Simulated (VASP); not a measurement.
Ag, 1 atom in the cell. It takes space group Fm-3m (No. 225, cubic). Conventional cell: a = 4.060 Å, b = 4.060 Å, c = 4.060 Å, α = 90.00°, β = 90.00°, γ = 90.00°. Within 3.8 Å of Ag (site symmetry m-3m) lie 12 Ag at 2.87 Å. 

- Program: VASP 6.6.1
- Task: single point
- Functional: PBE
- Potentials or basis: VASP PAW PBE potentials, release 64 (Ag)
- Cutoff: 500 eV
- k mesh: 8 × 8 × 8
- Occupations: gaussian, width 0.1 eV
- Spin: no spin polarisation
- Dipole correction: no
- Further INCAR settings: ALGO = Normal; EDIFF = 1e-06; NBANDS = 12

Potentials or basis: VASP PAW PBE potentials, release 64 (Ag).

Launch:

```bash
$ cat potpaw_PBE.64/Ag/POTCAR > POTCAR
$ mpirun -np 1 vasp_std > vasp.out
```

Hardware: 1 thread of Intel Xeon 8481C, on a shared host.

Question: Estimate the wall time of this run.

Answer: It took 3.6 s on 1 thread of Intel Xeon 8481C, with other jobs on the host, peak memory 0.14 GiB. Counts: scf iterations 11, k points 29.
